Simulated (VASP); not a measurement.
Crystal: NaAg (rocksalt type).

```
Na Ag
1.0
     0.00000    2.94262    2.94262
     2.94262    0.00000    2.94262
     2.94262    2.94262    0.00000
Na Ag
1 1
Direct
  0.00000 0.00000 0.00000
  0.50000 0.50000 0.50000
```

* Program: VASP 6.6.1
* Task: relaxation of cell and atoms
* Functional: LDA
* Potentials or basis: VASP PAW LDA potentials, release 64 (Na_pv, Ag)
* Cutoff: 500 eV
* k mesh: 12 × 12 × 12
* Occupations: fermi-dirac, width 0.05 eV
* Spin: no spin polarisation

At the start: pressure -1.1 GPa; volume 25.48 Å³/atom.

Q: How do energy, volume and symmetry change on relaxing?

A: Over 4 steps the energy falls by 5.3 meV/atom and the volume is 23.96 Å³/atom (-6.0 %); space group Fm-3m (No. 225, to 0.1 Å) before and after.

Step by step:
```tsv
step	energy change (eV)	largest force (eV/Å)	pressure (GPa)	volume (Å³)
1	0.0000	0.0000	-1.05	50.96
2	-0.0067	0.0000	-0.68	49.73
3	-0.0106	0.0000	-0.06	48.07
4	-0.0106	0.0000	0.00	47.91
```

Final structure:
```cif
data_structure
_symmetry_space_group_name_H-M 'P 1'
_symmetry_Int_Tables_number 1
_cell_length_a 4.0769
_cell_length_b 4.0769
_cell_length_c 4.0769
_cell_angle_alpha 60.000
_cell_angle_beta 60.000
_cell_angle_gamma 60.000
_cell_volume 47.91
loop_
_atom_site_label
_atom_site_type_symbol
_atom_site_fract_x
_atom_site_fract_y
_atom_site_fract_z
_atom_site_occupancy
Na1 Na 0.00000 0.00000 0.00000 1
Ag1 Ag 0.50000 0.50000 0.50000 1
```

Time and hardware: the LDA cell relaxation behind this (2 atoms in its input) needed 2.1 min of wall time on one MPI rank of Intel Xeon (Emerald Rapids). Launch command: `mpirun -np 1 vasp_std > vasp.out`. The host was shared with other jobs, which can slow a run.
